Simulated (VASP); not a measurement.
Set up this calculation in VASP 6.6.1, as the native input.

```
Task                   : single point
Functional             : r2SCAN
Potentials or basis    : VASP PAW PBE potentials, release 64 (Hf_pv, O)
Cutoff                 : 660 eV
k mesh                 : 8 × 8 × 8
Occupations            : gaussian, width 0.05 eV
Spin                   : no spin polarisation
Dipole correction      : no
Further INCAR settings : ALGO = Normal; EDIFF = 1e-06; NBANDS = 18
```

HfO2:

```
Hf O
1.0
     0.00000    2.55750    2.55750
     2.74931    0.00000    2.55750
     2.74931    2.55750    0.00000
Hf O
1 2
Cartesian
  0.0000 0.0000 0.0000
  1.3747 1.2788 1.2788
  4.1240 3.8363 3.8363
```

The input as run:

POSCAR

```
HfO2
1.0
    0.0000000000      2.5575000000      2.5575000000
    2.7493125000      0.0000000000      2.5575000000
    2.7493125000      2.5575000000      0.0000000000
Hf O
1 2
Direct
    0.0000000000      0.0000000000      0.0000000000
    0.2500000000      0.2500000000      0.2500000000
    0.7500000000      0.7500000000      0.7500000000
```

INCAR.step1

```
SYSTEM = HfO2
PREC = Accurate
ENCUT = 660
ISMEAR = 0
SIGMA = 0.05
LREAL = .FALSE.
LASPH = .TRUE.
NELM = 120
NBANDS = 18
GGA = PE
ALGO = Normal
EDIFF = 1E-5
LWAVE = .TRUE.
LCHARG = .FALSE.
GGA_COMPAT = .FALSE.
```

INCAR.step2

```
SYSTEM = HfO2
PREC = Accurate
ENCUT = 660
EDIFF = 1E-6
ISMEAR = 0
SIGMA = 0.05
LREAL = .FALSE.
LASPH = .TRUE.
NELM = 120
ALGO = Normal
ISIF = 2
LWAVE = .FALSE.
LCHARG = .FALSE.
METAGGA = R2SCAN
LMIXTAU = .TRUE.
NBANDS = 18
ISTART = 1
GGA_COMPAT = .FALSE.
```

KPOINTS

```
Automatic mesh
0
G
  8 8 8
  0 0 0
```

Potentials or basis: VASP PAW PBE potentials, release 64 (Hf_pv, O).

The run is started by

```sh
$ cat potpaw_PBE.64/Hf_pv/POTCAR potpaw_PBE.64/O/POTCAR > POTCAR
$ cp INCAR.step1 INCAR
$ mpirun -np 1 vasp_std > vasp.out
$ cp INCAR.step2 INCAR
$ mpirun -np 1 vasp_std > vasp.out
```

Results of the run:

| Property | Result |
| --- | --- |
| Pressure | -26.0 GPa |
| Band gap on the k mesh | 3.26 eV (least direct gap 3.50 eV) |

Caveat: the stress differs along the axes, from -47 to -15 GPa; the PAW data sets were made with another functional, which shifts forces and pressure a little; spin-orbit coupling is left out, which moves the levels of the heavy elements.

Run time: 2.9 min on 1 thread of Intel Xeon 8481C (shared host), peak memory 0.22 GiB.
